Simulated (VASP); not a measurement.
Set up this calculation in VASP 6.6.1, as the native input.

```
Task                   : single point
Functional             : PBE
Potentials or basis    : VASP PAW PBE potentials, release 64 (Zn, Se, S)
Cutoff                 : 520 eV
k mesh                 : 4 × 4 × 2
Occupations            : gaussian, width 0.1 eV
Spin                   : no spin polarisation
Dipole correction      : no
Further INCAR settings : ALGO = Normal; EDIFF = 1e-06; NBANDS = 33
```

The structure of ZnSeS lies in POSCAR:

```
ZnSeS
1.0
    4.0477335673      0.0000000000      0.0000000000
    1.9284767919      4.7644515217      0.0000000000
    0.5993345591      1.7105707474      7.6202578288
Zn Se S
2 2 2
Direct
    0.5178585013      0.9609200420      0.9517272887
    0.6054147784      0.4393813473      0.4439185171
    0.4924580947      0.4883652729      0.1366989569
    0.4310054760      0.0284577618      0.6384171539
    0.9171143267      0.0829666412      0.0776658771
    0.0361488228      0.4999089349      0.5849055396
```

These files were run (other wordings do the same):

INCAR

```
SYSTEM = ZnSeS
ALGO     = Normal         ! electronic algorithm
EDIFF    = 1E-6           ! SCF threshold, eV
ENCUT    = 520            ! plane-wave cutoff, eV
GGA      = PE             ! functional
ISIF     = 2              ! what is computed and relaxed
ISMEAR   = 0              ! smearing method
LASPH    = .TRUE.         ! aspherical terms in the spheres
LCHARG   = .FALSE.        ! write CHGCAR
LREAL    = .FALSE.        ! projectors in reciprocal space
LWAVE    = .FALSE.        ! write WAVECAR
NBANDS   = 33             ! bands
NELM     = 100            ! most SCF steps
PREC     = Accurate       ! precision mode
SIGMA    = 0.1            ! smearing width, eV
```

KPOINTS

```
k-points
0
G
  4 4 2
  0 0 0
```

Potentials or basis: VASP PAW PBE potentials, release 64 (Zn, Se, S).

The run is started by

```sh
$ cat potpaw_PBE.64/Zn/POTCAR potpaw_PBE.64/Se/POTCAR potpaw_PBE.64/S/POTCAR > POTCAR
$ mpirun -np 1 vasp_std > vasp.out
```

Results of the run:

| Property | Result |
| --- | --- |
| Pressure | 1.1 GPa |
| Largest force | 0.074 eV/Å |
| Band gap on the k mesh | 0.67 eV (least direct gap 1.25 eV) |

Wall time 2.2 min on 1 thread of Intel Xeon 8259CL, with other jobs on the host, peak memory 0.3 GiB.
